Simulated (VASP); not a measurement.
A run of VASP 6.6.1:

The input INCAR:

```
  PREC = Accurate
  ENCUT = 600
  EDIFF = 1E-6
  ISMEAR = -1
  SIGMA = 0.03
  LREAL = F
  LASPH = T
  NELM = 120
  ALGO = Normal
  ISIF = 2
  LWAVE = F
  LCHARG = F
  GGA = PS
  NBANDS = 11
  GGA_COMPAT = F
```

Contents of KPOINTS:

```
regular mesh
0
Gamma
  8 8 8
```

File POSCAR:

```
MgSe
1.0
    2.0990246999      1.2118724755      3.4277854913
   -2.0990246999      1.2118724755      3.4277854913
    0.0000000000     -2.4237449511      3.4277854913
Mg Se
1 1
Direct
    1.0412078398      1.0412078398      1.0412078398
    0.2912251602      0.2912251602      0.2912251602
```

Potentials or basis: VASP PAW PBE potentials, release 64 (Mg, Se).

The run is started by

```bash
$ cat potpaw_PBE.64/Mg/POTCAR potpaw_PBE.64/Se/POTCAR > POTCAR
$ mpirun -np 1 vasp_std > vasp.out
```

Hardware: 1 thread of AMD EPYC 7R13 Processor (Zen 3), with other jobs on the host.

Problem. Estimate the wall time of this run.

Solution. It took 42 s on 1 thread of AMD EPYC 7R13 Processor (Zen 3), with other jobs on the host, peak memory 0.2 GiB. Counts: scf iterations 12, k points 65.
